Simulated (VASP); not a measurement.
A run of VASP 6.6.1 is set up as follows.

File INCAR:

```
PREC = Accurate
ENCUT = 520
EDIFF = 1E-6
ISMEAR = -1
SIGMA = 0.05
LREAL = False
LASPH = True
NELM = 60
ALGO = Normal
ISIF = 2
LWAVE = False
LCHARG = False
GGA = CA
NBANDS = 25
```

Contents of KPOINTS:

```
regular mesh
0
Gamma
  14 14 14
```

The input POSCAR:

```
Ti2Zn
1.0
   -1.5105126600      1.5105126600      5.2921710000
    1.5105126600     -1.5105126600      5.2921710000
    1.5105126600      1.5105126600     -5.2921710000
Ti Zn
2 1
Direct
    0.6637399800      0.6637399800      0.0000000000
    0.3362600200      0.3362600200      0.0000000000
    0.0000000000      0.0000000000      0.0000000000
```

Potentials or basis: VASP PAW LDA potentials, release 64 (Ti_sv, Zn).

The run is started by

```bash
$ cat potpaw_LDA.64/Ti_sv/POTCAR potpaw_LDA.64/Zn/POTCAR > POTCAR
$ mpirun -np 1 vasp_std > vasp.out
```

(1) Estimate the pressure.

(2) Predict the largest force.

(3) Predict the band gap on the k mesh.

Results:

(1) -7.0 GPa.

(2) 0.080 eV/Å.

(3) zero (bands 18 and 19 overlap by 0.85 eV).

Caveat: the cell stands under tension.

The LDA single point behind this (3 atoms in its input) needed 11 min of wall time on one MPI rank of Intel Xeon Platinum 8259CL (Skylake/Cascade Lake). The host was shared with other jobs.
